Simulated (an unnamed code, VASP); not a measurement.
# ZrS: VASP beside the unnamed code

```
Zr S
1.0
     0.00000    2.67648    2.67648
     2.67648    0.00000    2.67648
     2.67648    2.67648    0.00000
Zr S
1 1
Cartesian
  0.0000 0.0000 0.0000
  2.6765 2.6765 2.6765
```

Alike in both runs: task single point; functional r2SCAN; dispersion rVV10; k mesh 9 × 9 × 9; occupations fermi-dirac, width 0.05 eV; no spin polarisation; Hubbard terms Zr d U = 4.5 eV.

```csv
,VASP,unnamed code
version,VASP 6.6.1,unnamed code
potentials or method,"VASP PAW PBE potentials, release 64 (Zr_sv, S)",unnamed-code PAW
plane-wave cutoff (eV),520,500
valence electrons in the cell,18,18
```

VASP gave:

* gap on the k mesh at the Fermi level (eV): none
* pressure (GPa): -4.1

Task: Estimate the unnamed code's values.

Result: gap on the k mesh at the Fermi level (eV): none; pressure (GPa): -8.4.

VASP's potentials were made for PBE, not for r2SCAN. The programs project onto different local orbitals, so the same U acts differently, and such runs can settle in different states. A gap of «none» marks a metal or a gap that the smearing closes.

Time and hardware:

- unnamed code: 5.1 s of wall time on 1 thread of an Intel Xeon Platinum 8581C (Emerald Rapids), started by `dft run input.yaml --threads 1 --pin off --max-ram 2560MiB --backend cpu --events-out ev --progress --plain --runs-dir out`.

Each run was timed once on a shared host, so it is rough. A time includes anything else that the run computed. The unnamed code was a development build.
